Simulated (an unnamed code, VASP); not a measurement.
**SiO2: VASP beside the unnamed code**

The input INCAR:

```
PREC     = Accurate       # precision mode
ENCUT    = 520            # plane-wave cutoff, eV
EDIFF    = 1E-6           # SCF threshold, eV
ISMEAR   = 0              # smearing method
SIGMA    = 0.05           # smearing width, eV
LREAL    = F              # projectors in reciprocal space
LASPH    = T              # aspherical terms in the spheres
NELM     = 80             # most SCF steps
ALGO     = Normal         # electronic algorithm
ISIF     = 2              # what is computed and relaxed
LWAVE    = F              # write WAVECAR
LCHARG   = F              # write CHGCAR
GGA      = CA             # functional
NBANDS   = 25             # bands
```

Contents of KPOINTS:

```
regular mesh
0
Gamma
  6 6 8
```

File POSCAR:

```
SiO2
1.0
    4.1053000000      0.0000000000      0.0000000000
    0.0000000000      4.1053000000      0.0000000000
    0.0000000000      0.0000000000      2.7252000000
Si O
2 4
Direct
    0.5000000000      0.5000000000      0.5000000000
    0.0000000000      0.0000000000      0.0000000000
    0.6944252994      0.6944252994      0.0000000000
    0.1944252994      0.8055747006      0.5000000000
    0.3055747006      0.3055747006      0.0000000000
    0.8055747006      0.1944252994      0.5000000000
```

Input for the unnamed code:

```yaml
crystal:
  lattice:
    - [4.1053, 0.0, 0.0]
    - [0.0, 4.1053, 0.0]
    - [0.0, 0.0, 2.7252]
  atoms:
    - { symbol: Si, position: [0.5, 0.5, 0.5] }
    - { symbol: Si, position: [0.0, 0.0, 0.0] }
    - { symbol: O, position: [0.6944252994, 0.6944252994, 0.0] }
    - { symbol: O, position: [0.1944252994, 0.8055747006, 0.5] }
    - { symbol: O, position: [0.3055747006, 0.3055747006, 0.0] }
    - { symbol: O, position: [0.8055747006, 0.1944252994, 0.5] }
basis:
  ecutwfc: 520.0
kpoints:
  mp_grid: { grid: [6, 6, 8] }
hamiltonian:
  xc: lda
  pseudopotentials: { kind: paw, paw: { folder: soft_1 } }
scf:
  occupations: { method: gaussian, width: 0.05 }
output:
  forces: true
  stress: true
  eigenvalues: true
```

Alike in both runs: task single point; functional LDA; k mesh 6 × 6 × 8; occupations gaussian, width 0.05 eV; no spin polarisation.

|  | VASP | unnamed code |
| --- | --- | --- |
| version | VASP 6.6.1 | unnamed code |
| potentials or method | VASP PAW LDA potentials, release 64 (Si, O), cutoff 520 eV | scalar-relativistic, plane waves, PAW |
| valence electrons in the cell | 32 | 32 |

```csv
,VASP,unnamed code,unnamed code less VASP
gap on the k mesh at the Fermi level (eV),5.68,5.68,-0.003
least direct gap on the mesh (eV),5.68,5.68,-0.003
pressure (GPa),-0.1,-1.2,-1.05
"traceless stress, the component that is largest in VASP (GPa)",-10.51,-11.00,-0.491
rms of the force components (eV/Å),0.099,0.090,-0.0086
```

LDA's correlation is that of Perdew and Zunger in VASP and of Perdew and Wang (1992) in the unnamed code. Atom by atom the forces differ by 0.009 eV/Å (rms over components).

Run times:

|  | VASP | unnamed code |
| --- | --- | --- |
| wall time | not given | 3.9 s |
| run on | 1 core | 2 threads |
| processor | AMD EPYC 7R13 | Arm Neoverse N1 |
| launch command | `mpirun -np 1 vasp_std > vasp.out` | `dft run input.yaml --threads 2 --pin off --max-ram 4096MiB --backend cpu --events-out ev --progress --plain --runs-dir out` |

Each time is that of a single run on a shared host, so it is rough. A time includes anything else that the run computed. The unnamed code was a development build. These times show the scale of the cost.
